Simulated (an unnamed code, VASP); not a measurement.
## Mg2Zn3O5: VASP beside the unnamed code

The input INCAR:

```
  PREC = Accurate
  ENCUT = 520
  EDIFF = 1E-6
  ISMEAR = 0
  SIGMA = 0.1
  LREAL = False
  LASPH = True
  NELM = 80
  ALGO = Normal
  ISIF = 2
  LWAVE = False
  LCHARG = True
  GGA = PE
  LELF = True
  LVHAR = True
  NBANDS = 46
```

Contents of KPOINTS:

```
Automatic mesh
0
Gamma
  6 6 6
```

The input POSCAR:

```
Mg2Zn3O5
1.0
   -1.5225896959      2.6372027123      0.0000000000
   -3.0451793917      0.0000000000      0.0000000000
   -1.5225896959      0.8790675708     12.3736721929
Mg Zn O
2 3 5
Direct
    0.1002396675      0.1002396675      0.6992809974
    0.8997603325      0.8997603325      0.3007190026
    0.7004789179      0.7004789179      0.8985632462
    0.5000000000      0.5000000000      0.5000000000
    0.2995210821      0.2995210821      0.1014367538
    0.4013985091      0.4013985091      0.7958044727
    0.7991029296      0.7991029296      0.6026912113
    0.2008970704      0.2008970704      0.3973087887
    0.5986014909      0.5986014909      0.2041955273
    0.0000000000      0.0000000000      0.0000000000
```

Input for the unnamed code:

```yaml
crystal:
  lattice:
    - [-1.5225896959, 2.6372027123, 0.0]
    - [-3.0451793917, 0.0, 0.0]
    - [-1.5225896959, 0.8790675708, 12.3736721929]
  atoms:
    - { symbol: Mg, position: [0.1002396675, 0.1002396675, 0.6992809974] }
    - { symbol: Mg, position: [0.8997603325, 0.8997603325, 0.3007190026] }
    - { symbol: Zn, position: [0.7004789179, 0.7004789179, 0.8985632462] }
    - { symbol: Zn, position: [0.5, 0.5, 0.5] }
    - { symbol: Zn, position: [0.2995210821, 0.2995210821, 0.1014367538] }
    - { symbol: O, position: [0.4013985091, 0.4013985091, 0.7958044727] }
    - { symbol: O, position: [0.7991029296, 0.7991029296, 0.6026912113] }
    - { symbol: O, position: [0.2008970704, 0.2008970704, 0.3973087887] }
    - { symbol: O, position: [0.5986014909, 0.5986014909, 0.2041955273] }
    - { symbol: O, position: [0.0, 0.0, 0.0] }
basis:
  ecutwfc: 420
kpoints:
  mp_grid: { grid: [6, 6, 6] }
hamiltonian:
  xc: pbe
scf:
  occupations: { method: gaussian, width: 0.1 }
  lower_state_search: "off"
output:
  forces: true
  stress: true
  eigenvalues: true
```

Alike in both runs: task single point; functional PBE; k mesh 6 × 6 × 6; occupations gaussian, width 0.1 eV; no spin polarisation.

|  | VASP | unnamed code |
| --- | --- | --- |
| version | VASP 6.6.1 | unnamed code |
| potentials or method | VASP PAW PBE potentials, release 64 (Mg, Zn, O) | scalar-relativistic, plane waves, PAW |
| plane-wave cutoff (eV) | 520 | 420 |
| valence electrons in the cell | 70 | 86 |

|  | VASP | unnamed code | unnamed code less VASP |
| --- | --- | --- | --- |
| gap on the k mesh at the Fermi level (eV) | 1.90 | 1.93 | +0.028 |
| least direct gap on the mesh (eV) | 1.92 | 1.95 | +0.028 |
| pressure (GPa) | 0.2 | 0.0 | -0.18 |
| rms of the force components (eV/Å) | 0.025 | 0.000 | -0.0252 |

Atom by atom the forces differ by 0.026 eV/Å (rms over components). With one functional, cell and mesh, what is left measures potentials, basis and numerics. VASP's potentials hold 70 valence electrons a cell and the unnamed code's 86, so a difference there can come from the potentials and not from the codes.

How long it took:

- unnamed code: 6.5 s of wall time on 4 threads of an Intel Xeon at 2.5 GHz (Skylake/Cascade Lake), started by `dft run input.yaml --threads 4 --pin off --max-ram 8192MiB --backend cpu --events-out ev --progress --plain --runs-dir out`.

Each run was timed once on a host shared with other jobs, which can slow it. A time includes anything else that the run computed. The unnamed code was a development build.
